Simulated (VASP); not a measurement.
A run of VASP 6.6.1 is set up as follows.

File INCAR:

```
  ALGO = Normal
  EDIFF = 1E-6
  ENCUT = 500
  GGA = PE
  GGA_COMPAT = F
  ISIF = 2
  ISMEAR = 0
  LASPH = T
  LCHARG = T
  LELF = T
  LREAL = F
  LVHAR = T
  LWAVE = F
  NBANDS = 54
  NELM = 120
  PREC = Accurate
  SIGMA = 0.2
```

Contents of KPOINTS:

```
k-points
0
Gamma
  3 3 3
```

Contents of POSCAR:

```
W6Cl
1.0
    6.3099399951      0.0000000000      0.0000000000
    0.0000000000      6.3099399951      0.0000000000
    0.0000000000      0.0000000000      6.3099399951
W Cl
6 1
Direct
    0.2893484147      0.0000000000      0.0000000000
    0.7106515853      0.0000000000      0.0000000000
    0.0000000000      0.2893484147      0.0000000000
    0.0000000000      0.7106515853      0.0000000000
    0.0000000000      0.0000000000      0.2893484147
    0.0000000000      0.0000000000      0.7106515853
    0.5000000000      0.5000000000      0.5000000000
```

Potentials or basis: VASP PAW PBE potentials, release 64 (W_sv, Cl).

The run is started by

```bash
$ cat potpaw_PBE.64/W_sv/POTCAR potpaw_PBE.64/Cl/POTCAR > POTCAR
$ mpirun -np 1 vasp_std > vasp.out
```

Task: What does it give for the largest force?

Result: 0.066 eV/Å.

Task: Predict the pressure.

Result: 0.1 GPa.

Forces on the atoms (eV/Å):
```
W    0.066  0.000  0.000
W   -0.066  0.000  0.000
W    0.000  0.066  0.000
W    0.000 -0.066  0.000
W    0.000  0.000  0.066
W    0.000  0.000 -0.066
Cl   0.000  0.000  0.000
```

Run time: the PBE single point behind this (7 atoms in its input) took 64 s of wall time on one MPI rank of Intel Xeon 8481C. The host was shared with other jobs.
